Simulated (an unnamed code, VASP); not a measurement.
Two plane-wave programs on CdTeO4

```
Cd Te O
1.0
     3.80171    0.00000    0.00000
    -1.90085    3.29237    0.00000
     0.00000    0.00000    7.69985
Cd Te O
1 1 4
Direct
  0.00000 0.00000 0.50000
  0.00000 0.00000 0.00000
  0.33333 0.66667 0.00000
  0.66667 0.33333 0.00000
  0.00000 0.00000 0.75169
  0.00000 0.00000 0.24831
```

Alike in both runs: functional PBE; k mesh 12 × 12 × 6; occupations gaussian, width 0.1 eV; no spin polarisation.

The unnamed code relaxed the structure, and its values are those at the end. VASP's run is a single point on that final structure, the one shown.

```csv
,VASP,unnamed code
version,VASP 6.6.1,unnamed code
potentials or method,"VASP PAW PBE potentials, release 64 (Cd, Te, O)","scalar-relativistic, plane waves, PAW"
plane-wave cutoff (eV),520,420
valence electrons in the cell,42,60
```

VASP gave:

| Property | Result |
| --- | --- |
| gap on the k mesh at the Fermi level (eV) | none |
| pressure (GPa) | 0.3 |
| rms of the force components (eV/Å) | 0.105 |

Task: Which values does the unnamed code return?

Result: gap on the k mesh at the Fermi level (eV): none; pressure (GPa): 0.0; rms of the force components (eV/Å): 0.000.

A gap of «none» marks a metal or a gap that the smearing closes. VASP's potentials hold 42 valence electrons a cell and the unnamed code's 60, so a difference there can come from the potentials and not from the codes.

Spin-orbit coupling is off throughout.

How long it took:

- unnamed code: 112 s of wall time on 1 thread of an Intel Xeon at 2.5 GHz (Skylake/Cascade Lake), started by `dft run input.yaml --threads 1 --pin off --max-ram 2560MiB --backend cpu --events-out ev --progress --plain --runs-dir out`.

Each time is that of a single run on a shared host, so it is rough. The unnamed code's time covers its whole relaxation, of 4 steps. The unnamed code was a development build. These times show the scale of the cost.
